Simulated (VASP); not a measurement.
# Na2TeC2 (P-3m1) in VASP: a series of runs

Runs on Na2TeC2. Level: PBE. Tasks: single point, relaxation of cell and atoms.

All numbers are computed with VASP 6.6.1; they aren't measurements. Logs are shortened: lines on timing, memory, paths and dates and some standing lists are left out, and cuts for length are marked.

### Step 1. The cell of the first run

The structure is trigonal, space group P-3m1 (No. 164). The conventional cell has a = 3.370 Å, b = 3.370 Å, c = 9.264 Å, α = 90.00°, β = 90.00°, γ = 120.00°. Na (site symmetry 3m) has 3 C at 2.53 Å and 6 Na at 3.37 Å and 3 Te at 3.45 Å within 3.5 Å. Te (site symmetry -3m) has 6 C at 2.30 Å within 3.0 Å. C (site symmetry 3m) has 3 Te at 2.30 Å and 3 Na at 2.53 Å within 3.0 Å.

### Step 2. Single point, PBE

INCAR

```
PREC = Accurate ; ENCUT = 520
EDIFF = 1E-6 ; ISMEAR = 0
SIGMA = 0.1 ; LREAL = False
LASPH = True ; NELM = 60
ALGO = Normal ; ISIF = 2
LWAVE = False ; LCHARG = True
GGA = PE ; LELF = True
LVHAR = True ; NBANDS = 22
```

KPOINTS

```
regular mesh
0
Gamma
  6 6 4
```

POSCAR

```
Na2TeC2
1.0
    3.3699444533      0.0000000000      0.0000000000
   -1.6849722266      2.9184575059      0.0000000000
    0.0000000000      0.0000000000      9.2644352314
Na Te C
2 1 2
Direct
    0.3333333333      0.6666666667      0.3072222023
    0.6666666667      0.3333333333      0.6927777977
    0.0000000000      0.0000000000      0.0000000000
    0.3333333333      0.6666666667      0.8678853265
    0.6666666667      0.3333333333      0.1321146735
```

Potentials or basis: VASP PAW PBE potentials, release 64 (Na_pv, Te, C).

On the command line:

```bash
$ cat potpaw_PBE.64/Na_pv/POTCAR potpaw_PBE.64/Te/POTCAR potpaw_PBE.64/C/POTCAR > POTCAR
$ mpirun -np 1 vasp_std > vasp.out
```

OUTCAR:

```text
PREC = Accurate
   ENCUT = 520
   EDIFF = 1E-6
   ISMEAR = 0
   LREAL = False
   LASPH = True
   NELM = 60
   ISIF = 2
   GGA = PE

 ion  position               nearest neighbor table
   1  0.333  0.667  0.307-
   2  0.667  0.333  0.693-
   3  0.000  0.000  0.000-   4 2.30   5 2.30   4 2.30   5 2.30   5 2.30   4 2.30
   4  0.333  0.667  0.868-   3 2.30   3 2.30   3 2.30
   5  0.667  0.333  0.132-   3 2.30   3 2.30   3 2.30

  LATTYP: Found a hexagonal cell.
 ALAT       =     3.3699444533
 C/A-ratio  =     2.7491358863

  Lattice vectors:

 A1 = (   3.3699444533,   0.0000000000,   0.0000000000)
 A2 = (  -1.6849722266,   2.9184575059,   0.0000000000)
 A3 = (   0.0000000000,   0.0000000000,   9.2644352314)

Analysis of symmetry for initial positions (statically):
=====================================================================
 Subroutine PRICEL returns:
 Original cell was already a primitive cell.

 Routine SETGRP: Setting up the symmetry group for a
 hexagonal supercell.

 Subroutine GETGRP returns: Found 12 space group operations
 (whereof 12 operations were pure point group operations)
 out of a pool of 24 trial point group operations.

The static configuration has the point symmetry D_3d.

Analysis of symmetry for dynamics (positions and initial velocities):
=====================================================================
 Subroutine PRICEL returns:
 Original cell was already a primitive cell.

 Routine SETGRP: Setting up the symmetry group for a
 hexagonal supercell.

 Subroutine GETGRP returns: Found 12 space group operations
 (whereof 12 operations were pure point group operations)
 out of a pool of 24 trial point group operations.

The dynamic configuration has the point symmetry D_3d.

 Subroutine INISYM returns: Found 12 space group operations
 (whereof 12 operations are pure point group operations),
 and found     1 'primitive' translations

----------------------------------------------------------------------------------------

                                     Primitive cell

  volume of cell :      91.1161

  direct lattice vectors                    reciprocal lattice vectors
     3.369944453  0.000000000  0.000000000     0.296740796  0.171323379  0.000000000
    -1.684972227  2.918457506  0.000000000     0.000000000  0.342646757  0.000000000
     0.000000000  0.000000000  9.264435231     0.000000000  0.000000000  0.107939661

  length of vectors
     3.369944453  3.369944453  9.264435231     0.342646757  0.342646757  0.107939661

  position of ions in fractional coordinates (direct lattice)
     0.333333333  0.666666667  0.307222202
     0.666666667  0.333333333  0.692777798
     0.000000000  0.000000000  0.000000000
     0.333333333  0.666666667  0.867885327
     0.666666667  0.333333333  0.132114673

  ion indices of the primitive-cell ions
   primitive index   ion index
                 1           1
                 2           2
                 3           3
                 4           4
                 5           5

----------------------------------------------------------------------------------------

 KPOINTS: regular mesh

Automatic generation of k-mesh.
 Grid dimensions read from file:
 generate k-points for:    6    6    4

 Generating k-lattice:

  Cartesian coordinates                     Fractional coordinates (reciprocal lattice)
     0.049456799  0.028553896  0.000000000     0.166666667  0.000000000  0.000000000
     0.000000000  0.057107793  0.000000000     0.000000000  0.166666667  0.000000000
     0.000000000  0.000000000  0.026984915     0.000000000  0.000000000  0.250000000

  Length of vectors
     0.057107793  0.057107793  0.026984915

  Shift w.r.t. Gamma in fractional coordinates (k-lattice)
     0.000000000  0.000000000  0.000000000

 Subroutine IBZKPT returns following result:
 ===========================================

 Found     24 irreducible k-points:

 Following reciprocal coordinates:
            Coordinates               Weight
  0.000000  0.000000  0.000000      1.000000
  0.166667 -0.000000  0.000000      6.000000
  0.333333 -0.000000  0.000000      6.000000
  0.500000  0.000000  0.000000      3.000000
  0.166667  0.166667  0.000000      6.000000
  0.333333  0.166667  0.000000     12.000000
[... 16 lines left out ...]
  0.333333  0.166667  0.500000     12.000000
  0.333333  0.333333  0.500000      2.000000
   k-points           NKPTS =     24   k-points in BZ     NKDIM =     24   number of bands    NBANDS=     22
   number of dos      NEDOS =    301   number of ions     NIONS =      5
   total plane-waves  NPLWV =  54880
   dimension x,y,z NGX =    28 NGY =   28 NGZ =   70
   dimension x,y,z NGXF=    56 NGYF=   56 NGZF=  140
   ions per type =               2   1   2
   NGX,Y,Z   is equivalent  to a cutoff of  13.81, 13.81, 12.56 a.u.
   NGXF,Y,Z  is equivalent  to a cutoff of  27.63, 27.63, 25.12 a.u.
 SYSTEM =  unknown system
   PREC   = accura    normal or accurate (medium, high low for compatibility)
   ISTART =      0    job   : 0-new  1-cont  2-samecut
   ICHARG =      2    charge: 1-file 2-atom 10-const
   ISPIN  =      1    spin polarized calculation?
   LNONCOLLINEAR =      F non collinear calculations
   LSORBIT =      F    spin-orbit coupling
   LASPH  =      T    aspherical Exc in radial PAW
   ENCUT  =  520.0 eV  38.22 Ry    6.18 a.u.   6.27  6.27 17.23*2*pi/ulx,y,z
   NELM   =     60;   NELMIN=  2; NELMDL= -5     # of ELM steps
   EDIFF  = 0.1E-05   stopping-criterion for ELM
   LREAL  =      F    real-space projection
   EDIFFG = 0.1E-04   stopping-criterion for IOM
   NSW    =      0    number of steps for IOM
   IBRION =     -1    ionic relax: 0-MD 1-quasi-New 2-CG
   NFREE  =      0    steps in history (QN), initial steepest desc. (CG)
   ISIF   =      2    stress and relaxation
   ISYM   =      2    0-nonsym 1-usesym 2-fastsym
   POTIM  = 0.5000    time-step for ionic-motion
   TEBEG  =    0.0;   TEEND  =   0.0 temperature during run
   PSTRESS=    0.0 pullay stress
   NELECT =      28.0000    total number of electrons
   NUPDOWN=      -1.0000    fix difference up-down
   EMIN   =  10.00;   EMAX   =-10.00  energy-range for DOS
   EFERMI =   0.00;   METHOD = LEGACY
   ISMEAR =     0;   SIGMA  =   0.10  broadening in eV -4-tet -1-fermi 0-gaus
   EFERMI_NEDOS =   21; number of points for ismear=-14 and -15
   IALGO  =     38    algorithm
   IMIX   =      4    mixing-type and parameters
     AMIX     =   0.40;   BMIX     =  1.00
     AMIX_MAG =   1.60;   BMIX_MAG =  1.00
  volume/ion in A,a.u.               =      18.22       122.98
  Fermi-wavevector in a.u.,A,eV,Ry     =   1.104746  2.087667 16.605421  1.220464
  Thomas-Fermi vector in A             =   2.241223
   LORBIT       =      0    0 simple, 1 ext, 2 COOP (PROOUT), +10 PAW based schemes
   GGA     = PE    functional components
   LHFCALC =     F    Hartree Fock is set to
   AEXX    =    0.0000 exact exchange contribution
   IVDW    =     0    specifies the selected vdW correction
   LEPSILON=     F    determine dielectric tensor
   LRPA    =     F    only Hartree local field effects (RPA)
 non-spin polarized calculation
 Gauss-broadening in eV      SIGMA  =   0.10
  energy-cutoff  :      520.00
  volume of cell :       91.12
 maximum number of plane-waves:      2476
 NGX is ok and might be reduce to    28

 number of electron      28.0000006 magnetization

 Free energy of the ion-electron system (eV)
  ---------------------------------------------------
  ext. energy  EPLUGINS =         0.00000000
  ---------------------------------------------------
  free energy    TOTEN  =       -18.06626539 eV

  energy without entropy =      -18.05073340  energy(sigma->0) =      -18.05849939

 E-fermi :   4.2851     XC(G=0):  -8.9053

 val. band max:        4.2213332067   @ k =   0.3333  -0.0000   0.0000
 cond. band min:       4.3232383571   @ k =   0.1667  -0.0000   0.5000
 fundamental gap:      0.1019051504
 Fermi energy:         4.2850738067

 k-point     1 :       0.0000    0.0000    0.0000
  band No.  band energies     occupation
      1     -19.7204      2.00000
      2     -19.7093      2.00000
      3     -19.6409      2.00000
      4     -19.6409      2.00000
      5     -19.6403      2.00000
      6     -19.6403      2.00000
[... 14 lines left out ...]
     21      12.0820      0.00000
     22      14.0745      0.00000

 k-point     2 :       0.1667   -0.0000    0.0000
  band No.  band energies     occupation
      1     -19.7154      2.00000
      2     -19.7060      2.00000
      3     -19.6617      2.00000
      4     -19.6613      2.00000
      5     -19.6457      2.00000
      6     -19.6449      2.00000
[... 14 lines left out ...]
     21      12.1618      0.00000
     22      12.4545      0.00000

 k-point     3 :       0.3333   -0.0000    0.0000
  band No.  band energies     occupation
      1     -19.7060      2.00000
      2     -19.7050      2.00000
      3     -19.7029      2.00000
      4     -19.6967      2.00000
      5     -19.6552      2.00000
      6     -19.6542      2.00000
[... 14 lines left out ...]
     21      11.2681      0.00000
     22      11.3872      0.00000

 k-point     4 :       0.5000    0.0000    0.0000
  band No.  band energies     occupation
      1     -19.7247      2.00000
      2     -19.7234      2.00000
      3     -19.6993      2.00000
      4     -19.6960      2.00000
      5     -19.6600      2.00000
      6     -19.6588      2.00000
[... 14 lines left out ...]
     21      10.5707      0.00000
     22      12.3145      0.00000

 k-point     5 :       0.1667    0.1667    0.0000
  band No.  band energies     occupation
      1     -19.7077      2.00000
      2     -19.7019      2.00000
      3     -19.6890      2.00000
      4     -19.6876      2.00000
      5     -19.6567      2.00000
      6     -19.6560      2.00000
[... 14 lines left out ...]
     21      11.1052      0.00000
     22      12.0576      0.00000

 k-point     6 :       0.3333    0.1667    0.0000
  band No.  band energies     occupation
      1     -19.7138      2.00000
      2     -19.7128      2.00000
      3     -19.6994      2.00000
      4     -19.6957      2.00000
      5     -19.6707      2.00000
      6     -19.6698      2.00000
[... 14 lines left out ...]
     21      10.5863      0.00000
     22      11.6205      0.00000

 k-point     7 :       0.3333    0.3333    0.0000
  band No.  band energies     occupation
      1     -19.7006      2.00000
      2     -19.7006      2.00000
      3     -19.6971      2.00000
      4     -19.6952      2.00000
      5     -19.6950      2.00000
      6     -19.6950      2.00000
[... 324 lines left out ...]
      6     -19.6542      2.00000
[... 14 lines left out ...]
     21      10.4772      0.00000
     22      11.5736      0.00000

 k-point    21 :       0.5000    0.0000    0.5000
  band No.  band energies     occupation
      1     -19.7246      2.00000
      2     -19.7235      2.00000
      3     -19.6991      2.00000
      4     -19.6961      2.00000
      5     -19.6599      2.00000
      6     -19.6589      2.00000
[... 14 lines left out ...]
     21      11.1789      0.00000
     22      11.2949      0.00000

 k-point    22 :       0.1667    0.1667    0.5000
  band No.  band energies     occupation
      1     -19.7070      2.00000
      2     -19.7027      2.00000
      3     -19.6889      2.00000
      4     -19.6876      2.00000
      5     -19.6567      2.00000
      6     -19.6560      2.00000
[... 14 lines left out ...]
     21      10.7643      0.00000
     22      11.6390      0.00000

 k-point    23 :       0.3333    0.1667    0.5000
  band No.  band energies     occupation
      1     -19.7139      2.00000
      2     -19.7129      2.00000
      3     -19.6992      2.00000
      4     -19.6959      2.00000
      5     -19.6707      2.00000
      6     -19.6698      2.00000
[... 14 lines left out ...]
     21      10.6611      0.00000
     22      11.3135      0.00000

 k-point    24 :       0.3333    0.3333    0.5000
  band No.  band energies     occupation
      1     -19.7007      2.00000
      2     -19.7007      2.00000
      3     -19.6969      2.00000
      4     -19.6953      2.00000
      5     -19.6949      2.00000
      6     -19.6949      2.00000
[... 14 lines left out ...]
     21      10.8921      0.00000
     22      11.0382      0.00000

------------------------ aborting loop because EDIFF is reached ----------------------------------------

  FORCE on cell =-STRESS in cart. coord.  units (eV):
  Direction    XX          YY          ZZ          XY          YZ          ZX
  --------------------------------------------------------------------------------------
  -------------------------------------------------------------------------------------
  Total       -0.0051901     -0.0051901      0.2185505     -0.0000000      0.0000000      0.0000000
  in kB       -0.0912631     -0.0912631      3.8429732     -0.0000000      0.0000000      0.0000000
  external PRESSURE =       1.2201490 kB  Pullay stress =       0.0000000 kB

 VOLUME and BASIS-vectors are now :
 -----------------------------------------------------------------------------
  energy-cutoff  :      520.00
  volume of cell :       91.12
      direct lattice vectors                 reciprocal lattice vectors
     3.369944453  0.000000000  0.000000000     0.296740796  0.171323379  0.000000000
    -1.684972227  2.918457506  0.000000000     0.000000000  0.342646757  0.000000000
     0.000000000  0.000000000  9.264435231     0.000000000  0.000000000  0.107939661

 POSITION                                       TOTAL-FORCE (eV/Angst)
 -----------------------------------------------------------------------------------
     -0.00000      1.94564      2.84624        -0.000000      0.000000     -0.011752
      1.68497      0.97282      6.41820         0.000000     -0.000000      0.011752
      0.00000      0.00000      0.00000         0.000000      0.000000      0.000000
     -0.00000      1.94564      8.04047         0.000000     -0.000000     -0.019331
      1.68497      0.97282      1.22397         0.000000      0.000000      0.019331
 -----------------------------------------------------------------------------------
    total drift:                                0.000000      0.000000      0.000000

  FREE ENERGIE OF THE ION-ELECTRON SYSTEM (eV)
  ---------------------------------------------------
  free  energy   TOTEN  =       -18.0662653869 eV

  energy  without entropy=      -18.0507333982  energy(sigma->0) =      -18.05849939
```

Run time: 43 s. Hardware: 1 thread of Intel Xeon Platinum 8259CL at 2.50GHz (Skylake/Cascade Lake), shared host; peak memory 0.24 GiB.

Results:

```
Free energy            : -18.0663 eV
Pressure               : 0.1 GPa
Largest force          : 0.019 eV/Å
Band gap on the k mesh : zero (bands 14 and 15 overlap by 0.31 eV)
```

Forces in eV/Å, atoms in the order of the input:
```
Na   0.000  0.000 -0.012
Na   0.000  0.000  0.012
Te   0.000  0.000  0.000
C    0.000  0.000 -0.019
C    0.000  0.000  0.019
```

Levels at points of the mesh, in eV from the Fermi level:
```
           k point  band 10  band 11  band 12  band 13  band 14  band 15  band 16  band 17  band 18  band 19
(0.00, 0.00, 0.00)    -1.63    -1.50    -1.50    -1.50    -0.27    -0.27     1.32     2.18     3.52     3.98
(0.50, 0.00, 0.00)    -6.10    -4.10    -2.40    -0.78    -0.18     0.29     2.50     2.55     3.96     4.80
(0.00, 0.00, 0.50)    -2.60    -1.50    -1.50    -0.27    -0.27     0.05     0.66     2.19     3.41     3.98
(0.50, 0.00, 0.50)    -6.11    -4.10    -2.37    -0.79    -0.18     0.35     2.05     2.68     3.83     5.06
```

Caveat: spin-orbit coupling is left out, which moves the levels of the heavy elements.

### Step 3. Relaxation of cell and atoms, PBE

This run uses another cell than the first one, of 21.88 Å³/atom.

INCAR

```
SYSTEM = Na2TeC2
PREC     = Accurate       ! precision mode
ENCUT    = 600            ! plane-wave cutoff, eV
EDIFF    = 1E-6           ! SCF threshold, eV
ISMEAR   = 0              ! smearing method
SIGMA    = 0.1            ! smearing width, eV
LREAL    = .FALSE.        ! projectors in reciprocal space
LASPH    = .TRUE.         ! aspherical terms in the spheres
NELM     = 60             ! most SCF steps
ALGO     = Normal         ! electronic algorithm
ISIF     = 3              ! what is computed and relaxed
LWAVE    = .FALSE.        ! write WAVECAR
LCHARG   = .FALSE.        ! write CHGCAR
GGA      = PE             ! functional
IBRION   = 2              ! ionic algorithm
NSW      = 90             ! ionic steps
EDIFFG   = -0.04          ! ionic threshold
```

KPOINTS

```
Automatic mesh
0
G
  6 6 4
  0 0 0
```

POSCAR

```
Na2TeC2
1.0
    4.2867784702      0.0000000000      0.0000000000
   -2.1433892351      3.7124590556      0.0000000000
    0.0000000000      0.0000000000      6.8730672216
Na Te C
2 1 2
Direct
    0.3333333333      0.6666666667      0.3694400000
    0.6666666667      0.3333333333      0.6305600000
    0.0000000000      0.0000000000      0.0000000000
    0.3333333333      0.6666666667      0.7679300000
    0.6666666667      0.3333333333      0.2320700000
```

Potentials or basis: VASP PAW PBE potentials, release 64 (Na_pv, Te, C).

On the command line:

```bash
$ cat potpaw_PBE.64/Na_pv/POTCAR potpaw_PBE.64/Te/POTCAR potpaw_PBE.64/C/POTCAR > POTCAR
$ mpirun -np 1 vasp_std > vasp.out
```

Wall time 10 min (1 thread of Intel Xeon Platinum 8259CL at 2.50GHz (Skylake/Cascade Lake), shared host); peak memory 0.3 GiB.

Results (log left out):

| Item | Value |
| --- | --- |
| Free energy | -18.0472 eV |
| Relaxed volume | 18.09 Å³/atom |
| Relaxed cell | a = 3.368 Å, b = 3.368 Å, c = 9.208 Å, α = 90.00°, β = 90.00°, γ = 120.00° |
| Space group after relaxing (to 0.1 Å) | P-3m1 (No. 164) |
| Energy gained by relaxing | 554.4 meV/atom |
| Ionic steps | 22 |
| Pressure after relaxing | 0.3 GPa |
| Largest force after relaxing | 0.038 eV/Å |
| Band gap on the k mesh | zero (bands 14 and 15 overlap by 0.32 eV) |

Forces on the atoms (eV/Å):
```
Na   0.000  0.000  0.038
Na   0.000  0.000 -0.038
Te   0.000  0.000  0.000
C    0.000  0.000 -0.032
C    0.000  0.000  0.032
```

The path:
```csv
step,energy change (eV),largest force (eV/Å),pressure (GPa),volume (Å³)
1,0.0000,0.8184,-8.84,109.38
2,-1.0206,1.1479,-6.87,91.36
3,-1.5373,1.4631,-0.06,76.08
4,-1.5431,1.5080,2.34,73.30
5,-1.5457,1.4943,1.49,74.19
6,-1.8406,0.9429,2.57,72.18
7,-2.0238,0.1684,6.63,69.10
8,-2.2391,0.3514,1.81,73.74
9,-2.2772,0.6345,-0.15,76.57
10,-2.2781,0.7146,-0.72,77.45
11,-2.3825,0.6363,-0.66,77.94
12,-2.4407,0.5264,-0.02,78.38
13,-2.4487,0.5555,0.40,78.53
14,-2.5351,0.5306,0.66,79.63
15,-2.6923,0.2155,1.98,82.83
16,-2.7054,0.2809,2.83,84.27
17,-2.7480,0.1535,0.46,88.66
18,-2.7517,0.1095,-0.33,90.51
19,-2.7589,0.0944,-0.17,90.51
20,-2.7720,0.0461,0.24,90.46
21,-2.7720,0.0307,0.33,90.44
22,-2.7722,0.0378,0.28,90.45
```

Final structure:
```cif
data_structure
_symmetry_space_group_name_H-M 'P 1'
_symmetry_Int_Tables_number 1
_cell_length_a 3.3679
_cell_length_b 3.3679
_cell_length_c 9.2080
_cell_angle_alpha 90.000
_cell_angle_beta 90.000
_cell_angle_gamma 120.000
_cell_volume 90.45
loop_
_atom_site_label
_atom_site_type_symbol
_atom_site_fract_x
_atom_site_fract_y
_atom_site_fract_z
_atom_site_occupancy
Na1 Na 0.33333 0.66667 0.30681 1
Na2 Na 0.66667 0.33333 0.69319 1
Te1 Te 0.00000 0.00000 0.00000 1
C1 C 0.33333 0.66667 0.86750 1
C2 C 0.66667 0.33333 0.13250 1
```

Levels at points of the mesh, in eV from the Fermi level:
```tsv
k point	band 11	band 12	band 13	band 14	band 15	band 16	band 17	band 18
(0.00, 0.00, 0.00)	-1.50	-1.50	-1.46	-0.28	-0.28	1.35	2.18	3.62
(0.50, 0.00, 0.00)	-4.11	-2.39	-0.77	-0.18	0.32	2.54	2.59	3.99
(0.00, 0.00, 0.50)	-1.50	-1.50	-0.28	-0.28	0.11	0.70	2.20	3.99
(0.50, 0.00, 0.50)	-4.11	-2.36	-0.78	-0.18	0.37	2.09	2.72	3.86
```

Caveat: the volume moved by over 15 % at a fixed basis, so the end points are rough; spin-orbit coupling is left out, which moves the levels of the heavy elements.

The gap in the log of VASP goes by the Fermi energy; the results here count the filled bands.